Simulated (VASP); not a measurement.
Input of a VASP 6.6.1 run:

Contents of INCAR:

```
  PREC = Accurate
  ENCUT = 400
  EDIFF = 1E-6
  ISMEAR = 0
  SIGMA = 0.02
  LREAL = False
  LASPH = True
  NELM = 120
  ALGO = Normal
  ISIF = 2
  LWAVE = False
  LCHARG = False
  LDIPOL = True
  IDIPOL = 3
  DIPOL = 0.5 0.5 0.500
  GGA = PE
  IVDW = 12
  NBANDS = 18
  GGA_COMPAT = False
  NELMDL = -8
```

File KPOINTS:

```
regular mesh
0
Gamma
  9 9 1
```

File POSCAR:

```
PtSe2
1.0
    3.6580000000      0.0000000000      0.0000000000
   -1.8290000000      3.1679209270      0.0000000000
    0.0000000000      0.0000000000     31.1212903780
Se Pt
2 1
Direct
    0.6666666667      0.3333333333      0.4567016668
    0.3333333333      0.6666666667      0.5432983332
    0.0000000000      0.0000000000      0.5000000000
```

Potentials or basis: VASP PAW PBE potentials, release 64 (Se, Pt).

Launch:

```bash
$ cat potpaw_PBE.64/Se/POTCAR potpaw_PBE.64/Pt/POTCAR > POTCAR
$ mpirun -np 1 vasp_std > vasp.out
```

Problem. Predict the largest force.

Solution. 0.061 eV/Å.

Problem. Predict the dispersion energy per atom.

Solution. -0.306 eV.

Forces in eV/Å, atoms in the order of the input:
```
Se   0.000  0.000 -0.061
Se   0.000  0.000  0.061
Pt   0.000  0.000  0.000
```

Run time: the PBE+D3(BJ) single point behind this (3 atoms in its input) took 62 s (wall time) on one MPI rank of Intel Xeon 8481C. The host was shared with other jobs, which can slow a run.
